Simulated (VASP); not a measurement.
# AlAs (gw) (R3m) in VASP: G0W0 quasiparticle levels with PBEsol

Aim: the G0W0 quasiparticle levels of AlAs (gw) with PBEsol.

All numbers are computed with VASP 6.6.1; they aren't measurements. Logs are shortened: lines on timing, memory, paths and dates and some standing lists are left out, and cuts for length are marked.

### Step 1. The cell of the first run

Symmetry: R3m, No. 160, trigonal system. The conventional cell has a = 4.021 Å, b = 4.021 Å, c = 9.730 Å, α = 90.00°, β = 90.00°, γ = 120.00°. Within 3.2 Å of Al (site symmetry 3m) lie 4 As at 2.45 to 2.46 Å. As (site symmetry 3m) has 4 Al at 2.45 to 2.46 Å within 3.2 Å.

### Step 2. G0W0 quasiparticle levels, PBEsol

Contents of POSCAR:

```
AlAs
1.0
   -0.0230920272      2.8204720449      2.8204720449
    2.8204720449     -0.0230920272      2.8204720449
    2.8204720449      2.8204720449     -0.0230920272
Al As
1 1
Direct
   -0.0006548779     -0.0006548779     -0.0006548779
    0.2506548779      0.2506548779      0.2506548779
```

Contents of INCAR.step1:

```
SYSTEM = AlAs
  PREC = Accurate
  ENCUT = 500
  EDIFF = 1E-8
  ISMEAR = 0
  SIGMA = 0.01
  LREAL = .FALSE.
  LASPH = .TRUE.
  NELM = 100
  ALGO = Normal
  LWAVE = .TRUE.
  LCHARG = .FALSE.
  GGA = PS
```

Contents of INCAR.step2:

```
SYSTEM = AlAs
  PREC = Accurate
  ENCUT = 500
  EDIFF = 1E-8
  ISMEAR = 0
  SIGMA = 0.01
  LREAL = .FALSE.
  LASPH = .TRUE.
  NELM = 1
  ALGO = Exact
  LWAVE = .TRUE.
  LCHARG = .FALSE.
  GGA = PS
  NBANDS = 253
  LOPTICS = .TRUE.
  ISTART = 1
```

Contents of INCAR.step3:

```
SYSTEM = AlAs
  PREC = Accurate
  ENCUT = 500
  EDIFF = 1E-8
  ISMEAR = 0
  SIGMA = 0.01
  LREAL = .FALSE.
  LASPH = .TRUE.
  ALGO = EVGW0
  LWAVE = .FALSE.
  LCHARG = .FALSE.
  GGA = PS
  NELMGW = 1
  NBANDS = 253
  ENCUTGW = 180.0
  NOMEGA = 48
  PRECFOCK = Fast
  ISTART = 1
  NBANDSGW = 12
```

Contents of KPOINTS:

```
Automatic mesh
0
G
  6 6 6
  0 0 0
```

Potentials or basis: VASP PAW PBE potentials, release 64 (Al_GW, As_GW).

Run with:

```bash
cat potpaw_PBE.64/Al_GW/POTCAR potpaw_PBE.64/As_GW/POTCAR > POTCAR
cp INCAR.step1 INCAR
mpirun -np 1 vasp_std > vasp.out
cp INCAR.step2 INCAR
mpirun -np 1 vasp_std > vasp.out
cp INCAR.step3 INCAR
mpirun -np 1 vasp_std > vasp.out
```

OUTCAR:

```text
SYSTEM = AlAs
   PREC = Accurate
   ENCUT = 500
   EDIFF = 1E-8
   ISMEAR = 0
   LREAL = .FALSE.
   LASPH = .TRUE.
   GGA = PS
   NELMGW = 1
   ENCUTGW = 180.0
   PRECFOCK = Fast
   ISTART = 1

 ion  position               nearest neighbor table
   1  0.999  0.999  0.999-   2 2.45   2 2.46   2 2.46   2 2.46
   2  0.251  0.251  0.251-   1 2.45   1 2.46   1 2.46   1 2.46

  LATTYP: Found a trigonal (rhomboedric) cell.
 ALAT       =     3.9888166608
 COS(alpha) =     0.4917962254

  Lattice vectors:

 A1 = (  -0.0230920272,   2.8204720449,   2.8204720449)
 A2 = (   2.8204720449,  -0.0230920272,   2.8204720449)
 A3 = (   2.8204720449,   2.8204720449,  -0.0230920272)

Analysis of symmetry for initial positions (statically):
=====================================================================
 Subroutine PRICEL returns:
 Original cell was already a primitive cell.

 Routine SETGRP: Setting up the symmetry group for a
 trigonal (rhombohedral) supercell.

 Subroutine GETGRP returns: Found  6 space group operations
 (whereof  6 operations were pure point group operations)
 out of a pool of 12 trial point group operations.

The static configuration has the point symmetry C_3v.

Analysis of symmetry for dynamics (positions and initial velocities):
=====================================================================
 Subroutine PRICEL returns:
 Original cell was already a primitive cell.

 Routine SETGRP: Setting up the symmetry group for a
 trigonal (rhombohedral) supercell.

 Subroutine GETGRP returns: Found  6 space group operations
 (whereof  6 operations were pure point group operations)
 out of a pool of 12 trial point group operations.

The dynamic configuration has the point symmetry C_3v.

 Subroutine INISYM returns: Found  6 space group operations
 (whereof  6 operations are pure point group operations),
 and found     1 'primitive' translations

----------------------------------------------------------------------------------------

                                     Primitive cell

  volume of cell :      45.4251

  direct lattice vectors                    reciprocal lattice vectors
    -0.023092027  2.820472045  2.820472045    -0.175112904  0.176558440  0.176558440
     2.820472045 -0.023092027  2.820472045     0.176558440 -0.175112904  0.176558440
     2.820472045  2.820472045 -0.023092027     0.176558440  0.176558440 -0.175112904

  length of vectors
     3.988816661  3.988816661  3.988816661     0.304975892  0.304975892  0.304975892

  position of ions in fractional coordinates (direct lattice)
     0.999345122  0.999345122  0.999345122
     0.250654878  0.250654878  0.250654878

  ion indices of the primitive-cell ions
   primitive index   ion index
                 1           1
                 2           2

----------------------------------------------------------------------------------------

 KPOINTS: Automatic mesh

Automatic generation of k-mesh.
 Grid dimensions read from file:
 generate k-points for:    6    6    6

 Generating k-lattice:

  Cartesian coordinates                     Fractional coordinates (reciprocal lattice)
    -0.029185484  0.029426407  0.029426407     0.166666667  0.000000000  0.000000000
     0.029426407 -0.029185484  0.029426407     0.000000000  0.166666667  0.000000000
     0.029426407  0.029426407 -0.029185484     0.000000000  0.000000000  0.166666667

  Length of vectors
     0.050829315  0.050829315  0.050829315

  Shift w.r.t. Gamma in fractional coordinates (k-lattice)
     0.000000000  0.000000000  0.000000000

 Subroutine IBZKPT returns following result:
 ===========================================

 Found     32 irreducible k-points:

 Following reciprocal coordinates:
            Coordinates               Weight
  0.000000  0.000000  0.000000      1.000000
  0.166667 -0.000000  0.000000      6.000000
  0.333333  0.000000 -0.000000      6.000000
  0.500000 -0.000000 -0.000000      3.000000
  0.166667  0.166667 -0.000000      6.000000
  0.333333  0.166667 -0.000000     12.000000
[... 16 lines left out ...]
  0.500000  0.500000  0.166667      6.000000
 -0.333333  0.500000  0.166667     12.000000
 [... further k-points ...]
   k-points           NKPTS =     32   k-points in BZ     NKDIM =    216   number of bands    NBANDS=    253
   number of dos      NEDOS =    301   number of ions     NIONS =      2
   total plane-waves  NPLWV =  27000
   dimension x,y,z NGX =    30 NGY =   30 NGZ =   30
   dimension x,y,z NGXF=    60 NGYF=   60 NGZF=   60
   ions per type =               1   1
   NGX,Y,Z   is equivalent  to a cutoff of  12.50, 12.50, 12.50 a.u.
   NGXF,Y,Z  is equivalent  to a cutoff of  25.01, 25.01, 25.01 a.u.
 SYSTEM =  AlAs
   PREC   = accura    normal or accurate (medium, high low for compatibility)
   ISTART =      1    job   : 0-new  1-cont  2-samecut
   ICHARG =      0    charge: 1-file 2-atom 10-const
   ISPIN  =      1    spin polarized calculation?
   LNONCOLLINEAR =      F non collinear calculations
   LSORBIT =      F    spin-orbit coupling
   LASPH  =      T    aspherical Exc in radial PAW
   ENCUT  =  500.0 eV  36.75 Ry    6.06 a.u.   7.27  7.27  7.27*2*pi/ulx,y,z
   NELM   =     60;   NELMIN=  2; NELMDL=  0     # of ELM steps
   EDIFF  = 0.1E-07   stopping-criterion for ELM
   LREAL  =      F    real-space projection
   EDIFFG = 0.1E-06   stopping-criterion for IOM
   NSW    =      0    number of steps for IOM
   IBRION =     -1    ionic relax: 0-MD 1-quasi-New 2-CG
   NFREE  =      0    steps in history (QN), initial steepest desc. (CG)
   ISIF   =      0    stress and relaxation
   ISYM   =      3    0-nonsym 1-usesym 2-fastsym
   POTIM  = 0.5000    time-step for ionic-motion
   TEBEG  =    0.0;   TEEND  =   0.0 temperature during run
   PSTRESS=    0.0 pullay stress
   NELECT =       8.0000    total number of electrons
   NUPDOWN=      -1.0000    fix difference up-down
   EMIN   =  10.00;   EMAX   =-10.00  energy-range for DOS
   EFERMI =   0.00;   METHOD = LEGACY
   ISMEAR =     0;   SIGMA  =   0.01  broadening in eV -4-tet -1-fermi 0-gaus
   EFERMI_NEDOS =   21; number of points for ismear=-14 and -15
   IALGO  =     38    algorithm
   IMIX   =      4    mixing-type and parameters
     AMIX     =   0.40;   BMIX     =  1.00
     AMIX_MAG =   1.60;   BMIX_MAG =  1.00
  volume/ion in A,a.u.               =      22.71       153.27
  Fermi-wavevector in a.u.,A,eV,Ry     =   0.917641  1.734090 11.456985  0.842065
  Thomas-Fermi vector in A             =   2.042633
   LORBIT       =      0    0 simple, 1 ext, 2 COOP (PROOUT), +10 PAW based schemes
   GGA     = PS    functional components
   LHFCALC =     T    Hartree Fock is set to
   PRECFOCK=fast      Normal, Fast or Accurate (Low or Medium for compatibility)
   ENCUT4O =  -1.0   cutoff for four orbital integrals eV
   NKREDX  =     1    reduce k-point grid by
   NKREDY  =     1    reduce k-point grid by
   NKREDZ  =     1    reduce k-point grid by
   AEXX    =    1.0000 exact exchange contribution
   HFSCREEN=    0.0000 screening length (either q_TF or 0.3 A-1)
   HFSCREENC=   0.0000 screening length for correlation (either q_TF or 0.3 A-1)
   ENCUTFOCK=  -1.0 apply spherical cutoff to Coloumb kernel
   IVDW    =     0    specifies the selected vdW correction
   LEPSILON=     F    determine dielectric tensor
   LRPA    =     F    only Hartree local field effects (RPA)
   LRPAFORCE           =     F    calculate RPA forces
   ENCUTGW             = 180.0    cutoff for response function in eV
   ENCUTGWSOFT         = 144.0    soft cutoff for Coulomb kernel in GW response function in eV
   ENCUTLF             =  -1.0    cutoff for local field effects
   NELMGW              =     1    number of iterations in solving QP/BSE equation
   NELMHF              =     1    number of iterations in the inner HF iteration
   NKREDLFX            =     1    NKREDLFY  =   1   NKREDLFZ  =   1
 non-spin polarized calculation
 Gauss-broadening in eV      SIGMA  =   0.01
  energy-cutoff  :      500.00
  volume of cell :       45.43
 maximum number of plane-waves:      1175
 NGX is ok and might be reduce to    30
  NGX = 16; NGY = 16; NGZ = 16
   NGX = 15   NGY = 15   NGZ = 15
 maximum number of plane-waves:       261

 QP shifts <psi_nk| G(iteration)W_0 |psi_nk>: iteration 1
 for sc-GW calculations column KS-energies equals QP-energies in previous step
 and V_xc(KS)=  KS-energies - (<T + V_ion + V_H > + <T+V_H+V_ion>^1  + <V_x>^1)

 k-point   1 :       0.0000    0.0000    0.0000
  band No.  KS-energies  QP-energies   sigma(KS)   V_xc(KS)     V^pw_x(r,r')   Z            occupation Imag(sigma)

      1      -8.5523      -9.0522     -11.7280     -10.9688     -17.8770       0.6586       2.0000       1.0543
      2       3.2952       2.6686     -12.1288     -11.3111     -13.0219       0.7663       2.0000       0.0047
      3       3.2952       2.6686     -12.1288     -11.3111     -13.0219       0.7663       2.0000       0.0047
      4       3.3997       2.7761     -12.1627     -11.3468     -13.0493       0.7643       2.0000       0.0055
      5       5.2745       5.7062      -9.4980     -10.0570      -5.7998       0.7724       0.0000      -0.1162
      6       7.5395       7.7295      -8.9733      -9.2254      -4.6418       0.7540       0.0000      -0.1129
      7       7.5395       7.7295      -8.9733      -9.2254      -4.6418       0.7540       0.0000      -0.1129
      8       7.6847       7.8764      -8.9937      -9.2487      -4.6196       0.7520       0.0000      -0.1149
      9      12.0263      12.1249      -7.6786      -7.8103      -2.3224       0.7495       0.0000      -0.2867
     10      12.3184      12.4501      -8.9836      -9.1610      -3.6760       0.7423       0.0000      -0.2619
     11      12.3184      12.4501      -8.9836      -9.1610      -3.6760       0.7423       0.0000      -0.2619
     12      14.6254      14.6498      -7.8217      -7.8545      -2.0424       0.7415       0.0000      -0.4986

 k-point   2 :       0.1667   -0.0000    0.0000
  band No.  KS-energies  QP-energies   sigma(KS)   V_xc(KS)     V^pw_x(r,r')   Z            occupation Imag(sigma)

      1      -8.2854      -8.7805     -11.7935     -11.0482     -17.8361       0.6643       2.0000       1.0170
      2       1.1879       0.5970     -11.3850     -10.5877     -12.8717       0.7412       2.0000       0.0210
      3       3.0403       2.4079     -12.0132     -11.1838     -12.9721       0.7624       2.0000       0.0061
      4       3.1215       2.4901     -12.0389     -11.2104     -12.9955       0.7620       2.0000       0.0066
      5       6.0989       6.4218      -9.3091      -9.7300      -5.4286       0.7672       0.0000      -0.1107
      6       7.9787       8.1730      -9.0698      -9.3287      -4.6013       0.7501       0.0000      -0.1202
      7       8.0818       8.2756      -9.0791      -9.3380      -4.5771       0.7483       0.0000      -0.1229
      8       8.4353       8.6683      -9.5589      -9.8697      -5.0897       0.7499       0.0000      -0.1308
      9      11.4811      11.5890      -8.5730      -8.7173      -3.4325       0.7483       0.0000      -0.2373
     10      11.5519      11.6592      -8.5944      -8.7378      -3.4439       0.7482       0.0000      -0.2404
     11      12.9063      12.9611      -7.6586      -7.7319      -2.1300       0.7473       0.0000      -0.3581
     12      14.1895      14.2522      -7.8904      -7.9740      -2.2031       0.7500       0.0000      -0.4553
[... 324 lines left out ...]
      1      -6.7402      -7.1831     -12.4008     -11.7537     -17.7929       0.6845       2.0000       0.7650
      2      -1.7679      -2.4061     -10.9923     -10.0793     -14.0222       0.6990       2.0000       0.1748
      3       0.5379      -0.1369     -10.9775     -10.0543     -12.8145       0.7310       2.0000       0.0358
      4       1.3557       0.6687     -11.4881     -10.5602     -13.0660       0.7404       2.0000       0.0226
      5       5.2684       5.3956      -8.2080      -8.3720      -4.4622       0.7760       0.0000      -0.1054
      6       7.0290       7.1890      -8.8510      -9.0605      -4.7352       0.7640       0.0000      -0.1105
      7      11.0838      11.3107      -9.4698      -9.7805      -4.0657       0.7303       0.0000      -0.2614
      8      11.5172      11.6818      -9.2993      -9.5249      -3.7709       0.7296       0.0000      -0.2877
      9      14.0582      14.2200      -9.6016      -9.8245      -3.5092       0.7254       0.0000      -0.4914
     10      14.9878      15.0788      -9.1864      -9.3109      -3.0192       0.7315       0.0000      -0.5536
     11      16.4170      16.6480      -9.7148     -10.0303      -3.2971       0.7323       0.0000      -0.6930
     12      16.7275      16.7890      -9.6262      -9.7092      -3.2998       0.7409       0.0000      -0.6988

 k-point  24 :      -0.3333    0.5000    0.1667
  band No.  KS-energies  QP-energies   sigma(KS)   V_xc(KS)     V^pw_x(r,r')   Z            occupation Imag(sigma)

      1      -6.5526      -6.9888     -12.5297     -11.8969     -17.8342       0.6893       2.0000       0.7283
      2      -1.8695      -2.5135     -10.9471     -10.0213     -14.0354       0.6957       2.0000       0.1863
      3       0.3618      -0.3216     -11.0071     -10.0685     -12.9470       0.7282       2.0000       0.0410
      4       0.6129      -0.0559     -10.8825      -9.9707     -12.6406       0.7336       2.0000       0.0321
      5       6.3977       6.5213      -8.5888      -8.7501      -4.5904       0.7664       0.0000      -0.1104
      6       7.3879       7.5644      -8.9901      -9.2219      -4.7823       0.7611       0.0000      -0.1126
      7      10.3639      10.5659      -9.0118      -9.2873      -3.7377       0.7332       0.0000      -0.2286
      8      11.1098      11.2891      -9.3701      -9.6143      -4.0849       0.7341       0.0000      -0.2394
      9      13.8348      13.9812      -9.5710      -9.7748      -3.3412       0.7180       0.0000      -0.5025
     10      15.5857      15.7047      -9.9492     -10.1109      -3.6872       0.7351       0.0000      -0.6000
     11      15.8162      15.9643      -9.3209      -9.5227      -2.9945       0.7341       0.0000      -0.6537
     12      17.1262      17.2910      -9.5048      -9.7284      -3.1836       0.7372       0.0000      -0.7214

 [... further k-points ...]
```

Run time: 20 min. Hardware: 1 thread of Intel Xeon 6975P-C (Granite Rapids), shared host; peak memory 1.6 GiB.

Results:

| Item | Value |
| --- | --- |
| Band gap on the k mesh, mean-field level | 1.24 eV, indirect (least direct gap 1.87 eV) |
| Quasiparticle gap | 1.98 eV |
| Least direct quasiparticle gap | 2.93 eV |

Caveat: bands, screening cutoff and mesh are small and nothing is extrapolated, so the quasiparticle values aren't converged. A k mesh can miss the band edges.
